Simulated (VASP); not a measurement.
A run of VASP 6.6.1 is set up as follows.

Contents of INCAR:

```
PREC     = Accurate       # precision mode
ENCUT    = 600            # plane-wave cutoff, eV
EDIFF    = 1E-8           # SCF threshold, eV
ISMEAR   = 0              # smearing method
SIGMA    = 0.01           # smearing width, eV
LREAL    = False          # projectors in reciprocal space
LASPH    = True           # aspherical terms in the spheres
NELM     = 100            # most SCF steps
ALGO     = Normal         # electronic algorithm
ISIF     = 3              # what is computed and relaxed
LWAVE    = False          # write WAVECAR
LCHARG   = False          # write CHGCAR
GGA      = CA             # functional
NBANDS   = 35             # bands
IBRION   = 6              # ionic algorithm
NFREE    = 2            
POTIM    = 0.015          # step
NSW      = 1              # ionic steps
```

The input KPOINTS:

```
Automatic mesh
0
Gamma
  6 6 2
```

The input POSCAR:

```
Te2Mo
1.0
    3.4453149764      0.0000000000      0.0000000000
   -1.7226574882      2.9837302936      0.0000000000
    0.0000000000      0.0000000000     13.4321180384
Te Mo
4 2
Direct
    0.3333333333      0.6666666667      0.6159933178
    0.6666666667      0.3333333333      0.1159933178
    0.3333333333      0.6666666667      0.8840066822
    0.6666666667      0.3333333333      0.3840066822
    0.3333333333      0.6666666667      0.2500000000
    0.6666666667      0.3333333333      0.7500000000
```

Potentials or basis: VASP PAW LDA potentials, release 64 (Te, Mo_sv).

Launch:

```sh
$ cat potpaw_LDA.64/Te/POTCAR potpaw_LDA.64/Mo_sv/POTCAR > POTCAR
$ mpirun -np 1 vasp_std > vasp.out
```

Q: Estimate the Voigt bulk modulus.

A: 66 GPa.

Q: What does it give for the highest phonon frequency at Γ, LO-TO splitting left out?

A: 301 cm⁻¹.

Elastic tensor in Voigt notation (GPa, in the Cartesian axes of the cell as first typed):
```
158  42  27   0   0   0
 42 158  27   0   0   0
 27  27  90   0   0   0
  0   0   0  39   0   0
  0   0   0   0  39   0
  0   0   0   0   0  58
```

Pressure term: the cell is under a pressure of 2.3 GPa, the mean of the first three numbers on OUTCAR's first "in kB" line. With IBRION = 6, VASP's tables follow a convention in which the nine constants of the upper-left block (C11, C12, …, C33) lack the cell's pressure, while stability, moduli and sound speeds follow from the slopes of stress against strain, which include it. So 2.3 GPa was added to those nine, and the others, such as C44, are unchanged. That makes C11 158 GPa in place of 156, and the Voigt bulk modulus 66 GPa in place of 64.

Caveat: the cell is under stress, which shifts elastic constants.

Time and hardware: the LDA elastic-constant run behind this (6 atoms in its input) needed 41 min on one MPI rank of virtual AMD Turin. The host was shared with other jobs, which can slow a run.
